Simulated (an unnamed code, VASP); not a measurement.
## TiO2: VASP beside the unnamed code

INCAR

```
PREC = Accurate ; ENCUT = 520
EDIFF = 1E-7 ; ISMEAR = 0
SIGMA = 0.02 ; LREAL = F
LASPH = T ; NELM = 150
ALGO = Normal ; ISIF = 2
LWAVE = F ; LCHARG = F
LMAXMIX = 4 ; LDAU = T
LDAUTYPE = 2 ; LDAUL = 2 -1
LDAUU = 4 0 ; LDAUJ = 0 0
LDAUPRINT = 1 ; GGA = PE
NBANDS = 33
```

Contents of KPOINTS:

```
regular mesh
0
Gamma
  6 6 10
```

Contents of POSCAR:

```
TiO2
1.0
    4.6399446897      0.0000000000      0.0000000000
    0.0000000000      4.6399446897      0.0000000000
    0.0000000000      0.0000000000      3.0067234955
Ti O
2 4
Direct
    0.0000000000      0.0000000000      0.0000000000
    0.5000000000      0.5000000000      0.5000000000
    0.3056748299      0.3056748299      0.0000000000
    0.1943251701      0.8056748299      0.5000000000
    0.6943251701      0.6943251701      0.0000000000
    0.8056748299      0.1943251701      0.5000000000
```

Input for the unnamed code:

```yaml
crystal:
  lattice:
    - [4.6399446897, 0.0, 0.0]
    - [0.0, 4.6399446897, 0.0]
    - [0.0, 0.0, 3.0067234955]
  atoms:
    - { symbol: Ti, position: [0.0, 0.0, 0.0] }
    - { symbol: Ti, position: [0.5, 0.5, 0.5] }
    - { symbol: O, position: [0.3056748299, 0.3056748299, 0.0] }
    - { symbol: O, position: [0.1943251701, 0.8056748299, 0.5] }
    - { symbol: O, position: [0.6943251701, 0.6943251701, 0.0] }
    - { symbol: O, position: [0.8056748299, 0.1943251701, 0.5] }
basis:
  ecutwfc: 420
kpoints:
  mp_grid: { grid: [6, 6, 10] }
  band_path:
    path:
      - [[0.0, 0.0, 0.0], [0.0, 0.5, 0.0], [0.5, 0.5, 0.0], [0.0, 0.0, 0.0], [0.0, 0.0, 0.5], [0.0, 0.5, 0.5], [0.5, 0.5, 0.5], [0.0, 0.0, 0.5]]
      - [[0.0, 0.5, 0.0], [0.0, 0.5, 0.5]]
      - [[0.5, 0.5, 0.0], [0.5, 0.5, 0.5]]
    npoints: 14
hamiltonian:
  xc: pbe
  hubbard: { sites: [{ species: Ti, l: d, u_eff: 4.0 }] }
scf:
  occupations: { method: gaussian, width: 0.02 }
  n_extra_bands: 15
output:
  forces: true
  stress: true
  eigenvalues: true
  populations: true
  dos: { projected: true, de: 0.02, nscf_kmesh: { grid: [9, 9, 15] } }
  bader: true
```

Alike in both runs: task single point; functional PBE; k mesh 6 × 6 × 10; occupations gaussian, width 0.02 eV; no spin polarisation; Hubbard terms Ti d U = 4.0 eV.

|  | VASP | unnamed code |
| --- | --- | --- |
| version | VASP 6.6.1 | unnamed code |
| potentials or method | VASP PAW PBE potentials, release 64 (Ti_sv, O) | scalar-relativistic, plane waves, PAW |
| plane-wave cutoff (eV) | 520 | 420 |
| valence electrons in the cell | 48 | 48 |

|  | VASP | unnamed code | unnamed code less VASP |
| --- | --- | --- | --- |
| gap on the k mesh at the Fermi level (eV) | 2.31 | 2.26 | -0.047 |
| least direct gap on the mesh (eV) | 2.31 | 2.30 | -0.012 |
| pressure (GPa) | 4.0 | 0.0 | -4.00 |
| traceless stress, the component that is largest in VASP (GPa) | 0.43 | -0.05 | -0.476 |
| rms of the force components (eV/Å) | 0.071 | 0.002 | -0.0697 |

The programs project onto different local orbitals, so the same U acts differently, and such runs can settle in different states. Atom by atom the forces differ by 0.070 eV/Å (rms over components).

Run times:

|  | VASP | unnamed code |
| --- | --- | --- |
| wall time | not given | 27 s |
| run on | 1 core | 2 threads |
| processor | AMD EPYC 9R45 (Zen 5) | Intel Xeon 6975P-C (Granite Rapids) |
| launch command | `mpirun -np 1 vasp_std > vasp.out` | `dft run input.yaml --threads 2 --pin off --max-ram 5120MiB --backend cpu --events-out ev --progress --plain --runs-dir out` |

Each time is that of a single run on a host shared with other jobs, which can slow it. A time includes anything else that the run computed. The unnamed code was a development build.
